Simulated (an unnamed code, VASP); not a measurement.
## One calculation of PbS, two programs

Contents of INCAR:

```
SYSTEM = PbS
ALGO = Normal
EDIFF = 1E-6
EDIFFG = -0.005
ENCUT = 600
GGA = PE
IBRION = 2
ISIF = 3
ISMEAR = -1
LASPH = .True.
LCHARG = .False.
LREAL = .False.
LWAVE = .False.
NELM = 60
NSW = 100
PREC = Accurate
SIGMA = 0.08
```

Contents of KPOINTS:

```
k-points
0
Gamma
  11 11 11
  0 0 0
```

The input POSCAR:

```
PbS
1.0
    3.3209475967      0.0000000000      0.0000000000
    0.0000000000      3.3209475967      0.0000000000
    0.0000000000      0.0000000000      3.3209475967
Pb S
1 1
Direct
    0.0000000000      0.0000000000      0.0000000000
    0.5000000000      0.5000000000      0.5000000000
```

Input for the unnamed code:

```yaml
crystal:
  lattice:
    - [3.3209475967, 0.0, 0.0]
    - [0.0, 3.3209475967, 0.0]
    - [0.0, 0.0, 3.3209475967]
  atoms:
    - { symbol: Pb, position: [0.0, 0.0, 0.0] }
    - { symbol: S, position: [0.5, 0.5, 0.5] }
kpoints:
  mp_grid: { grid: [11, 11, 11] }
scf:
  occupations: { method: fermi_dirac, width: 0.08 }
hamiltonian:
  xc: pbe
  pseudopotentials: { kind: paw }
output:
  forces: true
  stress: true
relax:
  f_tol: 0.005
  max_steps: 80
  cell: {}
```

Alike in both runs: task relaxation of cell and atoms; functional PBE; k mesh 11 × 11 × 11; occupations fermi-dirac, width 0.08 eV; no spin polarisation.

|  | VASP | unnamed code |
| --- | --- | --- |
| version | VASP 6.6.1 | unnamed code |
| potentials or method | VASP PAW PBE potentials, release 64 (Pb_d, S) | PAW with the unnamed code's default frozen-core files, scalar-relativistic |
| plane-wave cutoff (eV) | 600 | 420 |
| valence electrons in the cell | 20 | 20 |

```tsv
	VASP	unnamed code	unnamed code less VASP
relaxed volume (Å³/atom)	24.34	24.37	+0.030
relaxed cell length with the largest relative difference (Å)	3.651	3.653	+0.0015
```

Spin-orbit coupling is off throughout. Noted on VASP's run: the volume moved by over 15 %.
